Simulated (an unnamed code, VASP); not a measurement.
**Two plane-wave programs on BaMg2B2**

Contents of INCAR:

```
SYSTEM = BaMg2B2
PREC     = Accurate       ! precision mode
ENCUT    = 600            ! plane-wave cutoff, eV
EDIFF    = 1E-6           ! SCF threshold, eV
ISMEAR   = 0              ! smearing method
SIGMA    = 0.1            ! smearing width, eV
LREAL    = .FALSE.        ! projectors in reciprocal space
LASPH    = .TRUE.         ! aspherical terms in the spheres
NELM     = 80             ! most SCF steps
ALGO     = Fast           ! electronic algorithm
ISIF     = 3              ! what is computed and relaxed
LWAVE    = .FALSE.        ! write WAVECAR
LCHARG   = .FALSE.        ! write CHGCAR
GGA      = PE             ! functional
IBRION   = 2              ! ionic algorithm
NSW      = 100            ! ionic steps
EDIFFG   = -0.01          ! ionic threshold
```

The input KPOINTS:

```
regular mesh
0
G
  10 10 10
  0 0 0
```

File POSCAR:

```
BaMg2B2
1.0
    0.0000000000      3.1431649986      4.6722110265
    3.1196048728      0.0000000000      4.6722110265
    3.1196048728      3.1431649986      0.0000000000
Ba Mg B
1 2 2
Direct
    0.0000000000      0.0000000000      0.0000000000
    0.2500000000      0.2500000000      0.2500000000
    0.7500000000      0.7500000000      0.7500000000
    0.5886187828      0.5886187828      0.4113812172
    0.4113812172      0.4113812172      0.5886187828
```

Input for the unnamed code:

```yaml
crystal:
  lattice:
    - [0.0, 3.1431649986, 4.6722110265]
    - [3.1196048728, 0.0, 4.6722110265]
    - [3.1196048728, 3.1431649986, 0.0]
  atoms:
    - { symbol: Ba, position: [0.0, 0.0, 0.0] }
    - { symbol: Mg, position: [0.25, 0.25, 0.25] }
    - { symbol: Mg, position: [0.75, 0.75, 0.75] }
    - { symbol: B, position: [0.5886187828, 0.5886187828, 0.4113812172] }
    - { symbol: B, position: [0.4113812172, 0.4113812172, 0.5886187828] }
basis:
  ecutwfc: 420
kpoints:
  mp_grid: { grid: [10, 10, 10] }
hamiltonian:
  xc: pbe
scf:
  occupations: { method: gaussian, width: 0.1 }
output:
  forces: true
  stress: true
  eigenvalues: true
relax:
  adjacent_minimum: "off"
  f_tol: 0.01
  max_steps: 80
  cell: { stress_tol: 0.05 }
```

Alike in both runs: task relaxation of cell and atoms; functional PBE; k mesh 10 × 10 × 10; occupations gaussian, width 0.1 eV; no spin polarisation.

|  | VASP | unnamed code |
| --- | --- | --- |
| version | VASP 6.6.1 | unnamed code |
| potentials or method | VASP PAW PBE potentials, release 64 (Ba_sv, Mg, B) | scalar-relativistic, plane waves, PAW |
| plane-wave cutoff (eV) | 600 | 420 |
| valence electrons in the cell | 20 | 36 |

```csv
,VASP,unnamed code,unnamed code less VASP
"gap on the k mesh at the Fermi level, each at its own relaxed structure (eV)",none,none,-
relaxed volume (Å³/atom),18.42,18.30,-0.122
relaxed length of the cell vector where the two differ most in proportion (Å),5.620,5.605,-0.0154
```

A gap of «none» marks a metal or a gap that the smearing closes. VASP's potentials hold 20 valence electrons a cell and the unnamed code's 36, so a difference there can come from the potentials and not from the codes.

Neither program's run includes spin-orbit coupling.

How long it took:

- unnamed code: 252 s of wall time on 1 thread of an Intel Xeon at 2.5 GHz (Skylake/Cascade Lake), started by `dft run input.yaml --threads 1 --pin off --max-ram 2560MiB --backend cpu --events-out ev --progress --plain --runs-dir out`.

Each run was timed once on a host shared with other jobs, which can slow it. The unnamed code's time covers its whole relaxation, of 6 steps. The unnamed code was a development build. These times show the scale of the cost.
